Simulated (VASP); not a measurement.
Runs of VASP 6.6.1 on Sb. Symmetry: P2_1/m, No. 11, monoclinic system. The conventional cell has a = 3.122 Å, b = 4.348 Å, c = 4.406 Å, α = 90.00°, β = 90.51°, γ = 90.00°. Sb (site symmetry m) has 6 Sb at 3.04 to 3.15 Å within 4.0 Å. 

| level | share of exact exchange | screening parameter | gap on the mesh (eV) | pressure (GPa) | largest force (eV/Å) |
| --- | --- | --- | --- | --- | --- |
| PBE-based screened hybrid with 25 % exact exchange | 0.25 | 0.3 1/Å | none | (a) | 0.22 |
| PBEsol-based screened hybrid with 25 % exact exchange | 0.25 | 0.207 1/Å | none | -3.1 | 0.24 |
| r2SCAN0 | 0.25 | - | none | -2.2 | 0.29 |
| B3LYP | 0.2 | - | none | 2.8 | 0.22 |

Alike in all rows: task single point; potentials or basis VASP PAW PBE potentials, release 64 (Sb); no spin polarisation; cell as given; k mesh 5 × 3 × 3; cutoff (eV) 520; smearing fermi-dirac 0.05 eV.

Task: Fill in the values left out.

Result: (a) -1.2.

Caveats: all runs use coarse meshes; the PAW data sets were made with another functional, which shifts forces and pressure a little; spin-orbit coupling is left out, which moves the levels of the heavy elements.

A k mesh can miss the band edges, and the runs leave out spin-orbit coupling on Sb.

A gap of «none» marks levels without a gap at the run's occupations.

Timing: 4 timed runs behind this (inputs of 2 atoms) needed 5.1 to 7.6 min of wall time each, on one MPI rank of AMD EPYC 7R13 (Zen 3). Of these: B3LYP single point, 6.8 min; r2SCAN0 single point, 7.6 min. Launch command: `mpirun -np 1 vasp_std > vasp.out`. The times give a sense of scale, and aren't a controlled comparison. The hosts were shared, so the times are rough.
